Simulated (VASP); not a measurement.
# Co3Si2 (P-3m1) in VASP: further runs

Runs on Co3Si2. Level: PBE. Tasks: single point, relaxation of cell and atoms.

All numbers are computed with VASP 6.6.1; they aren't measurements. Logs are shortened: lines on timing, memory, paths and dates and some standing lists are left out, and cuts for length are marked.

### 1 The cell of the first run

The structure is trigonal, space group P-3m1 (No. 164). The conventional cell has a = 3.516 Å, b = 3.516 Å, c = 5.470 Å, α = 90.00°, β = 90.00°, γ = 120.00°. Within 3.2 Å of Co (site symmetry -3m) lie 6 Si at 2.43 Å and 6 Co at 2.81 Å. Within 2.9 Å of Co (site symmetry 3m) lie 4 Si at 2.12 to 2.19 Å and 6 Co at 2.58 to 2.81 Å. Si (site symmetry 3m) has 7 Co at 2.12 to 2.43 Å within 2.8 Å.

### 2 Single point, PBE, collinear spin, ferromagnetic start

INCAR

```
SYSTEM = Co3Si2
  PREC = Accurate
  ENCUT = 520
  EDIFF = 1E-6
  ISMEAR = 0
  SIGMA = 0.1
  LREAL = .False.
  LASPH = .True.
  NELM = 150
  ALGO = Fast
  ISIF = 2
  LWAVE = .False.
  LCHARG = .True.
  ISPIN = 2
  MAGMOM = 3 3 3 0 0
  LORBIT = 11
  LMAXMIX = 4
  GGA = PE
  LELF = .True.
  LVHAR = .True.
  NBANDS = 30
```

KPOINTS

```
regular mesh
0
Gamma
  6 6 4
  0 0 0
```

POSCAR

```
Co3Si2
1.0
    3.5155466854      0.0000000000      0.0000000000
   -1.7577733427      3.0445527377      0.0000000000
    0.0000000000      0.0000000000      5.4696195892
Co Si
3 2
Direct
    0.0000000000      0.0000000000      0.0000000000
    0.3333333333      0.6666666667      0.6450000000
    0.6666666667      0.3333333333      0.3550000000
    0.3333333333      0.6666666667      0.2450000000
    0.6666666667      0.3333333333      0.7550000000
```

Potentials or basis: VASP PAW PBE potentials, release 64 (Co, Si).

Command:

```sh
$ cat potpaw_PBE.64/Co/POTCAR potpaw_PBE.64/Si/POTCAR > POTCAR
$ mpirun -np 1 vasp_std > vasp.out
```

OUTCAR:

```text
SYSTEM = Co3Si2
   PREC = Accurate
   ENCUT = 520
   EDIFF = 1E-6
   ISMEAR = 0
   LREAL = .False.
   LASPH = .True.
   NELM = 150
   ISIF = 2
   ISPIN = 2
   LORBIT = 11
   GGA = PE

 ion  position               nearest neighbor table
   1  0.000  0.000  0.000-   4 2.43   5 2.43   4 2.43   5 2.43   5 2.43   4 2.43   2 2.81   3 2.81
                             2 2.81   3 2.81   2 2.81   3 2.81
   2  0.333  0.667  0.645-   5 2.12   5 2.12   5 2.12   4 2.19   3 2.58   3 2.58   3 2.58   1 2.81
                             1 2.81   1 2.81
   3  0.667  0.333  0.355-   4 2.12   4 2.12   4 2.12   5 2.19   2 2.58   2 2.58   2 2.58   1 2.81
                             1 2.81   1 2.81
   4  0.333  0.667  0.245-   3 2.12   3 2.12   3 2.12   2 2.19   1 2.43   1 2.43   1 2.43
   5  0.667  0.333  0.755-   2 2.12   2 2.12   2 2.12   3 2.19   1 2.43   1 2.43   1 2.43

  LATTYP: Found a hexagonal cell.
 ALAT       =     3.5155466854
 C/A-ratio  =     1.5558375634

  Lattice vectors:

 A1 = (   3.5155466854,   0.0000000000,   0.0000000000)
 A2 = (  -1.7577733427,   3.0445527377,   0.0000000000)
 A3 = (   0.0000000000,   0.0000000000,   5.4696195892)

Analysis of symmetry for initial positions (statically):
=====================================================================
 Subroutine PRICEL returns:
 Original cell was already a primitive cell.

 Routine SETGRP: Setting up the symmetry group for a
 hexagonal supercell.

 Subroutine GETGRP returns: Found 12 space group operations
 (whereof 12 operations were pure point group operations)
 out of a pool of 24 trial point group operations.

The static configuration has the point symmetry D_3d.

Analysis of symmetry for dynamics (positions and initial velocities):
=====================================================================
 Subroutine PRICEL returns:
 Original cell was already a primitive cell.

 Routine SETGRP: Setting up the symmetry group for a
 hexagonal supercell.

 Subroutine GETGRP returns: Found 12 space group operations
 (whereof 12 operations were pure point group operations)
 out of a pool of 24 trial point group operations.

The dynamic configuration has the point symmetry D_3d.

Analysis of structural, dynamic, and magnetic symmetry:
=====================================================================
 Subroutine PRICEL returns:
 Original cell was already a primitive cell.

[... 141 lines left out ...]
   LEPSILON=     F    determine dielectric tensor
   LRPA    =     F    only Hartree local field effects (RPA)
 spin polarized calculation
 RMM-DIIS sequential band-by-band and
 Gauss-broadening in eV      SIGMA  =   0.10
  energy-cutoff  :      520.00
  volume of cell :       58.54
 maximum number of plane-waves:      1616
 NGX is ok and might be reduce to    28
   NGX = 13   NGY = 13   NGZ = 21

 number of electron      35.0000006 magnetization       0.0015226

 Free energy of the ion-electron system (eV)
  ---------------------------------------------------
  ext. energy  EPLUGINS =         0.00000000
  ---------------------------------------------------
  free energy    TOTEN  =       -32.69870540 eV

  energy without entropy =      -32.67450347  energy(sigma->0) =      -32.68660443

 E-fermi :  10.0787     XC(G=0): -12.4298

 val. band max:       10.0652353432   @ k =   0.1667   0.1667   0.0000
 cond. band min:      10.0798314951   @ k =   0.0000   0.3333   0.2500
 fundamental gap:      0.0145961519
 Fermi energy:        10.0787095497

 spin component 1

 k-point     1 :       0.0000    0.0000    0.0000
  band No.  band energies     occupation
      1      -1.6230      1.00000
      2       1.7749      1.00000
      3       4.0876      1.00000
      4       6.5921      1.00000
      5       6.5921      1.00000
      6       6.7321      1.00000
[... 757 lines left out ...]
     28      21.5128      0.00000
     29      21.5131      0.00000
 Fermi energy:        10.0787095497

 spin component 2

 k-point     1 :       0.0000    0.0000    0.0000
  band No.  band energies     occupation
      1      -1.6231      1.00000
      2       1.7748      1.00000
      3       4.0876      1.00000
      4       6.5924      1.00000
      5       6.5924      1.00000
      6       6.7324      1.00000
[... 757 lines left out ...]
     28      21.5128      0.00000
     29      21.5130      0.00000
 [bands above 29 left out]

------------------------ aborting loop because EDIFF is reached ----------------------------------------

  FORCE on cell =-STRESS in cart. coord.  units (eV):
  Direction    XX          YY          ZZ          XY          YZ          ZX
  --------------------------------------------------------------------------------------
  -------------------------------------------------------------------------------------
  Total        6.8042977      6.8042977      0.1874604      0.0000000      0.0000000      0.0000000
  in kB      186.2174575    186.2174575      5.1303465      0.0000000      0.0000000      0.0000000
  external PRESSURE =     125.8550872 kB  Pullay stress =       0.0000000 kB

 VOLUME and BASIS-vectors are now :
 -----------------------------------------------------------------------------
  energy-cutoff  :      520.00
  volume of cell :       58.54
      direct lattice vectors                 reciprocal lattice vectors
     3.515546685  0.000000000  0.000000000     0.284450781  0.164227735  0.000000000
    -1.757773343  3.044552738  0.000000000     0.000000000  0.328455470  0.000000000
     0.000000000  0.000000000  5.469619589     0.000000000  0.000000000  0.182828071

 POSITION                                       TOTAL-FORCE (eV/Angst)
 -----------------------------------------------------------------------------------
      0.00000      0.00000      0.00000        -0.000000      0.000000      0.000000
     -0.00000      2.02970      3.52790        -0.000000     -0.000000      0.874775
      1.75777      1.01485      1.94171        -0.000000     -0.000000     -0.874775
     -0.00000      2.02970      1.34006         0.000000     -0.000000     -2.364736
      1.75777      1.01485      4.12956        -0.000000      0.000000      2.364736
 -----------------------------------------------------------------------------------
    total drift:                                0.000000      0.000000      0.000000

  FREE ENERGIE OF THE ION-ELECTRON SYSTEM (eV)
  ---------------------------------------------------
  free  energy   TOTEN  =       -32.6987053950 eV

  energy  without entropy=      -32.6745034657  energy(sigma->0) =      -32.68660443

 total charge

# of ion       s       p       d       tot
------------------------------------------
    1        0.393   0.456   7.457   8.306
    2        0.512   0.613   7.624   8.749
    3        0.512   0.613   7.624   8.749
    4        0.790   0.962   0.000   1.752
    5        0.790   0.962   0.000   1.752
--------------------------------------------------
tot          2.997   3.607  22.705  29.308

 magnetization (x)

# of ion       s       p       d       tot
------------------------------------------
    1       -0.000  -0.000   0.001   0.001
    2       -0.000  -0.000   0.000   0.000
    3       -0.000  -0.000   0.000   0.000
    4       -0.000  -0.000   0.000  -0.000
    5       -0.000  -0.000   0.000  -0.000
--------------------------------------------------
tot         -0.000  -0.000   0.002   0.002
```

OSZICAR:

```text
N       E                     dE             d eps       ncg     rms          rms(c)
DAV:   1     0.228441111355E+03    0.22844E+03   -0.14956E+04  2880   0.137E+03
DAV:   2    -0.196563424738E+02   -0.24810E+03   -0.23134E+03  2904   0.294E+02
DAV:   3    -0.354485545229E+02   -0.15792E+02   -0.15062E+02  3292   0.907E+01
[... 15 lines left out ...]
RMM:  19    -0.326986758822E+02   -0.35495E-04   -0.47887E-05  3540   0.421E-02    0.203E-02
RMM:  20    -0.326986856022E+02   -0.97200E-05   -0.12186E-05  3269   0.199E-02    0.156E-02
RMM:  21    -0.326987018289E+02   -0.16227E-04   -0.44345E-05  4209   0.399E-02    0.871E-03
RMM:  22    -0.326987049723E+02   -0.31434E-05   -0.11059E-05  3363   0.236E-02    0.516E-03
RMM:  23    -0.326987053950E+02   -0.42274E-06   -0.35662E-06  2719   0.100E-02
   1 F= -.32698705E+02 E0= -.32686604E+02  d E =-.242019E-01  mag=     0.0002
```

Wall time 3.7 min (1 thread of Intel Xeon 8259CL, shared host); peak memory 0.24 GiB.

Results:

- Free energy: -32.6987 eV
- Pressure: 12.6 GPa
- Largest force: 2.365 eV/Å
- Net moment: 0.00 μB per cell
- Valence electrons inside the program's atomic spheres: Co 8.31, 8.75 (each value once); Si 1.75

Forces in eV/Å, atoms in the order of the input:
```
Co   0.000  0.000  0.000
Co   0.000  0.000  0.875
Co   0.000  0.000 -0.875
Si   0.000  0.000 -2.365
Si   0.000  0.000  2.365
```

Levels at points of the mesh, in eV from the Fermi level:
Spin up:
```csv
k point,band 15,band 16,band 17,band 18,band 19,band 20,band 21,band 22
"(0.00, 0.00, 0.00)",-0.83,-0.68,-0.68,-0.53,4.87,4.87,5.38,5.43
"(0.50, 0.00, 0.00)",-0.96,-0.82,-0.65,-0.14,0.04,1.34,1.37,2.67
"(0.00, 0.00, 0.50)",-1.08,-0.96,0.05,0.05,4.25,4.81,4.81,5.98
"(0.50, 0.00, 0.50)",-0.89,-0.78,-0.76,-0.59,0.71,2.20,2.60,4.03
```
Spin down:
```csv
k point,band 16,band 17,band 18,band 19,band 20,band 21
"(0.00, 0.00, 0.00)",-0.68,-0.68,-0.53,4.87,4.87,5.38
"(0.50, 0.00, 0.00)",-0.82,-0.65,-0.14,0.04,1.34,1.37
"(0.00, 0.00, 0.50)",-0.96,0.05,0.05,4.25,4.81,4.81
"(0.50, 0.00, 0.50)",-0.78,-0.76,-0.59,0.71,2.20,2.60
```

Caveat: the cell stands under pressure; forces of over 1 eV/Å act on the atoms, so gaps and moduli don't describe the material at rest.

### 3 Relaxation of cell and atoms, PBE

This run uses another cell than the first one, of 11.60 Å³/atom.

INCAR

```
SYSTEM = Co3Si2
PREC = Accurate
ENCUT = 600
EDIFF = 1E-7
ISMEAR = 0
SIGMA = 0.1
LREAL = .False.
LASPH = .True.
NELM = 100
ALGO = Fast
ISIF = 3
LWAVE = .False.
LCHARG = .False.
GGA = PE
IBRION = 2
NSW = 100
EDIFFG = -0.01
```

KPOINTS

```
Automatic mesh
0
Gamma
  12 12 8
  0 0 0
```

POSCAR

```
Co3Si2
1.0
    3.7666838455      0.0000000000      0.0000000000
   -1.8833419228      3.2620438983      0.0000000000
    0.0000000000      0.0000000000      4.7206751093
Co Si
3 2
Direct
    0.0000000000      0.0000000000      0.0000000000
    0.3333333333      0.6666666667      0.6702913388
    0.6666666667      0.3333333333      0.3297086612
    0.3333333333      0.6666666667      0.1878224798
    0.6666666667      0.3333333333      0.8121775202
```

Potentials or basis: VASP PAW PBE potentials, release 64 (Co, Si).

Command:

```sh
$ cat potpaw_PBE.64/Co/POTCAR potpaw_PBE.64/Si/POTCAR > POTCAR
$ mpirun -np 1 vasp_std > vasp.out
```

OUTCAR:

```text
SYSTEM = Co3Si2
   PREC = Accurate
   ENCUT = 600
   EDIFF = 1E-7
   ISMEAR = 0
   LREAL = .False.
   LASPH = .True.
   NELM = 100
   ISIF = 3
   GGA = PE
   IBRION = 2
   NSW = 100
   EDIFFG = -0.01

 ion  position               nearest neighbor table
   1  0.000  0.000  0.000-   4 2.35   5 2.35   5 2.35   4 2.35   5 2.35   4 2.35   2 2.67   3 2.67
                             2 2.67   3 2.67   3 2.67   2 2.67
   2  0.333  0.667  0.670-   5 2.28   5 2.28   5 2.28   4 2.28   4 2.44   1 2.67   1 2.67   1 2.67
                             3 2.70   3 2.70   3 2.70
   3  0.667  0.333  0.330-   4 2.28   4 2.28   4 2.28   5 2.28   5 2.44   1 2.67   1 2.67   1 2.67
                             2 2.70   2 2.70   2 2.70
   4  0.333  0.667  0.188-   3 2.28   3 2.28   3 2.28   2 2.28   1 2.35   1 2.35   1 2.35   2 2.44
                             5 2.81   5 2.81   5 2.81
   5  0.667  0.333  0.812-   2 2.28   2 2.28   2 2.28   3 2.28   1 2.35   1 2.35   1 2.35   3 2.44
                             4 2.81   4 2.81   4 2.81

  LATTYP: Found a hexagonal cell.
 ALAT       =     3.7666838455
 C/A-ratio  =     1.2532708618

  Lattice vectors:

 A1 = (   3.7666838455,   0.0000000000,   0.0000000000)
 A2 = (  -1.8833419228,   3.2620438983,   0.0000000000)
 A3 = (   0.0000000000,   0.0000000000,   4.7206751093)

Analysis of symmetry for initial positions (statically):
=====================================================================
 Subroutine PRICEL returns:
 Original cell was already a primitive cell.

 Routine SETGRP: Setting up the symmetry group for a
 hexagonal supercell.

 Subroutine GETGRP returns: Found 12 space group operations
 (whereof 12 operations were pure point group operations)
 out of a pool of 24 trial point group operations.

The static configuration has the point symmetry D_3d.

Analysis of symmetry for dynamics (positions and initial velocities):
=====================================================================
 Subroutine PRICEL returns:
 Original cell was already a primitive cell.

 Routine SETGRP: Setting up the symmetry group for a
 hexagonal supercell.

[... 140 lines left out ...]
   LRPA    =     F    only Hartree local field effects (RPA)
 conjugate gradient relaxation of ions
 non-spin polarized calculation
 RMM-DIIS sequential band-by-band and
 Gauss-broadening in eV      SIGMA  =   0.10
  energy-cutoff  :      600.00
  volume of cell :       58.00
 maximum number of plane-waves:      1962
   NGX = 15   NGY = 15   NGZ = 19

--------------------------------------- Ionic step        1  -------------------------------------------

 number of electron      35.0000016 magnetization

 Free energy of the ion-electron system (eV)
  ---------------------------------------------------
  ext. energy  EPLUGINS =         0.00000000
  ---------------------------------------------------
  free energy    TOTEN  =       -34.06787058 eV

  energy without entropy =      -34.05834464  energy(sigma->0) =      -34.06310761

------------------------ aborting loop because EDIFF is reached ----------------------------------------

  FORCE on cell =-STRESS in cart. coord.  units (eV):
  Direction    XX          YY          ZZ          XY          YZ          ZX
  --------------------------------------------------------------------------------------
  -------------------------------------------------------------------------------------
  Total        0.0956262      0.0956262     -0.1546500     -0.0000000      0.0000000     -0.0000000
  in kB        2.6414004      2.6414004     -4.2717656     -0.0000000      0.0000000     -0.0000000
  external PRESSURE =       0.3370117 kB  Pullay stress =       0.0000000 kB
[... 143 lines left out ...]
--------------------------------------- Ionic step        5  -------------------------------------------

 number of electron      35.0000016 magnetization

 Free energy of the ion-electron system (eV)
  ---------------------------------------------------
  ext. energy  EPLUGINS =         0.00000000
  ---------------------------------------------------
  free energy    TOTEN  =       -34.06815046 eV

  energy without entropy =      -34.05865979  energy(sigma->0) =      -34.06340512

 E-fermi :  10.2883     XC(G=0): -12.4876

 val. band max:       10.2883027116   @ k =   0.0000   0.2500   0.1250
 cond. band min:      10.2894219380   @ k =   0.1667   0.0000   0.0000
 fundamental gap:      0.0011192264
 Fermi energy:        10.2883123065

 k-point     1 :       0.0000    0.0000    0.0000
  band No.  band energies     occupation
      1      -2.1208      2.00000
      2       3.3752      2.00000
      3       4.9507      2.00000
      4       5.9372      2.00000
      5       5.9372      2.00000
      6       7.3067      2.00000
[... 565 lines left out ...]
     20      12.0002      0.00000
     21      13.6612      0.00000

 [... further k-points ...]

------------------------ aborting loop because EDIFF is reached ----------------------------------------

  FORCE on cell =-STRESS in cart. coord.  units (eV):
  Direction    XX          YY          ZZ          XY          YZ          ZX
  --------------------------------------------------------------------------------------
  -------------------------------------------------------------------------------------
  Total        0.0158988      0.0158988      0.0293387     -0.0000000     -0.0000000     -0.0000000
  in kB        0.4391964      0.4391964      0.8104677     -0.0000000     -0.0000000     -0.0000000
  external PRESSURE =       0.5629535 kB  Pullay stress =       0.0000000 kB
[... 20 lines left out ...]
  FREE ENERGIE OF THE ION-ELECTRON SYSTEM (eV)
  ---------------------------------------------------
  free  energy   TOTEN  =       -34.0681504576 eV

  energy  without entropy=      -34.0586597878  energy(sigma->0) =      -34.06340512

 reached required accuracy - stopping structural energy minimisation
```

CONTCAR:

```text
Co3Si2
   1.00000000000000
     3.7702902964653946   -0.0000000000000552   -0.0000000000000000
    -1.8851451482827932    3.2651671764537706   -0.0000000000000000
     0.0000000000000000   -0.0000000000000000    4.7112389913515988
  Co              Si
     3     2
Direct
     0.0000000000000000    1.0000000000000000    0.0000000000000000
     0.3333333332999970    0.6666666667000030    0.6706328809293879
     0.6666666667000030    0.3333333332999970    0.3293671190706121
     0.3333333332999970    0.6666666667000030    0.1879631938231706
     0.6666666667000030    0.3333333332999970    0.8120368061768295

  0.00000000E+00  0.00000000E+00  0.00000000E+00
  0.00000000E+00  0.00000000E+00  0.00000000E+00
  0.00000000E+00  0.00000000E+00  0.00000000E+00
  0.00000000E+00  0.00000000E+00  0.00000000E+00
  0.00000000E+00  0.00000000E+00  0.00000000E+00
```

Wall time 16 min (1 thread of Intel Xeon 8259CL, shared host); peak memory 0.32 GiB.

What came out:

- Free energy: -34.0682 eV
- Energy gained by relaxing: 0.1 meV/atom
- Ionic steps: 5
- Pressure after relaxing: 0.1 GPa
- Largest force after relaxing: 0.008 eV/Å
- Band gap on the k mesh: zero (an odd number of electrons rules out a gap without spin polarisation)

Forces on the atoms (eV/Å):
```
Co   0.000  0.000  0.000
Co   0.000  0.000  0.008
Co   0.000  0.000 -0.008
Si   0.000  0.000 -0.001
Si   0.000  0.000  0.001
```

Step by step:
| step | energy change (eV) | largest force (eV/Å) | pressure (GPa) | volume (Å³) |
| --- | --- | --- | --- | --- |
| 1 | 0.0000 | 0.0159 | 0.03 | 58.00 |
| 2 | -0.0003 | 0.0196 | -0.04 | 58.02 |
| 3 | -0.0003 | 0.0201 | -0.08 | 58.03 |
| 4 | -0.0003 | 0.0006 | 0.12 | 57.98 |
| 5 | -0.0003 | 0.0078 | 0.06 | 58.00 |

Final structure:
```
CELL_PARAMETERS angstrom
3.77029 0.00000 0.00000
-1.88515 3.26517 0.00000
0.00000 0.00000 4.71124
ATOMIC_POSITIONS crystal
Co 0.00000 0.00000 0.00000
Co 0.33333 0.66667 0.67063
Co 0.66667 0.33333 0.32937
Si 0.33333 0.66667 0.18796
Si 0.66667 0.33333 0.81204
```

Caveat: the run has no spin polarisation. Spin polarisation is off, so any magnetic state and its effect on volume and gap are missing.
